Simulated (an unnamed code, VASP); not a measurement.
**GaSi in VASP and in the unnamed code**

```xyz
4
Lattice="1.8977 -5.3292 0.0000 1.8977 5.3292 0.0000 0.0000 0.0000 3.5207" Properties=species:S:1:pos:R:3 pbc="T T T"
Ga    1.8977   -3.6070    0.8802
Ga    1.8977    3.6070    2.6405
Si    1.8977   -0.8527    0.8802
Si    1.8977    0.8527    2.6405
```

Alike in both runs: task relaxation of cell and atoms; functional PBE; k mesh 14 × 14 × 14; occupations gaussian, width 0.1 eV; no spin polarisation.

|  | VASP | unnamed code |
| --- | --- | --- |
| version | VASP 6.6.1 | unnamed code |
| potentials or method | VASP PAW PBE potentials, release 64 (Ga_d, Si) | scalar-relativistic, plane waves, PAW |
| plane-wave cutoff (eV) | 600 | 420 |
| valence electrons in the cell | 34 | 34 |

|  | VASP | unnamed code | unnamed code less VASP |
| --- | --- | --- | --- |
| gap on the k mesh at the Fermi level, each at its own relaxed structure (eV) | none | none | - |
| relaxed volume (Å³/atom) | 17.77 | 17.75 | -0.025 |
| relaxed length of the cell vector where the two differ most in proportion (Å) | 5.530 | 5.525 | -0.0044 |

A gap of «none» marks a metal or a gap that the smearing closes.

Time and hardware:

|  | VASP | unnamed code |
| --- | --- | --- |
| wall time | not given | 271 s |
| run on | 4 cores (one MPI rank each) | 1 thread |
| processor | virtual AMD Turin | Arm Neoverse V2 |
| launch command | `mpirun -np 4 vasp_std > vasp.out` | `dft run input.yaml --threads 1 --pin off --max-ram 2560MiB --backend cpu --events-out ev --progress --plain --runs-dir out` |

Each time is that of a single run on a host shared with other jobs, which can slow it. The unnamed code's time covers its whole relaxation, of 8 steps. The unnamed code was a development build.
